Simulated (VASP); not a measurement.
Wanted: the native input for a VASP 6.6.1 run.

- Task: single point
- Functional: PBEsol
- Potentials or basis: VASP PAW PBE potentials, release 64 (Al, Lu, As)
- Cutoff: 520 eV
- k mesh: 4 × 4 × 4
- Occupations: fermi-dirac, width 0.02 eV
- Spin: no spin polarisation
- Dipole correction: no
- Further INCAR settings: ALGO = Normal; EDIFF = 1e-06; NBANDS = 27

The structure of LuAlAs2 lies in POSCAR:

```
LuAlAs2
1.0
    1.9381967298      1.1190184037      6.3072704761
   -1.9381967298      1.1190184037      6.3072704761
    0.0000000000     -2.2380368074      6.3072704761
Al Lu As
1 1 2
Direct
    0.9773916147      0.0207054478     -0.0022930893
    0.4949424078      0.4959830659      0.5083633290
    0.2651217363      0.2527808837      0.2488487058
    0.7548311784      0.7491434172      0.7324460642
```

These files were run (other wordings do the same):

INCAR

```
SYSTEM = LuAlAs2
ALGO = Normal
EDIFF = 1E-6
ENCUT = 520
GGA = PS
ISIF = 2
ISMEAR = -1
LASPH = .True.
LCHARG = .True.
LELF = .True.
LREAL = .False.
LVHAR = .True.
LWAVE = .False.
NBANDS = 27
NELM = 100
PREC = Accurate
SIGMA = 0.02
```

KPOINTS

```
k-points
0
Gamma
  4 4 4
  0 0 0
```

Potentials or basis: VASP PAW PBE potentials, release 64 (Al, Lu, As).

Launch:

```console
$ cat potpaw_PBE.64/Al/POTCAR potpaw_PBE.64/Lu/POTCAR potpaw_PBE.64/As/POTCAR > POTCAR
$ mpirun -np 1 vasp_std > vasp.out
```

Results of the run:

- Pressure: -0.4 GPa
- Largest force: 0.697 eV/Å
- Band gap on the k mesh: zero (band 19 reaches 5.41 eV, above the bottom of band 20 at 4.63 eV)

Caveat: the k points lie up to 0.48 Å⁻¹ apart; the PAW data sets were made with another functional, which shifts forces and pressure a little; spin-orbit coupling is left out, which moves the levels of the heavy elements.

Wall time 2 min on 1 thread of Intel(R) Xeon(R) 6975P-C (Granite Rapids) (shared host), peak memory 0.41 GiB.
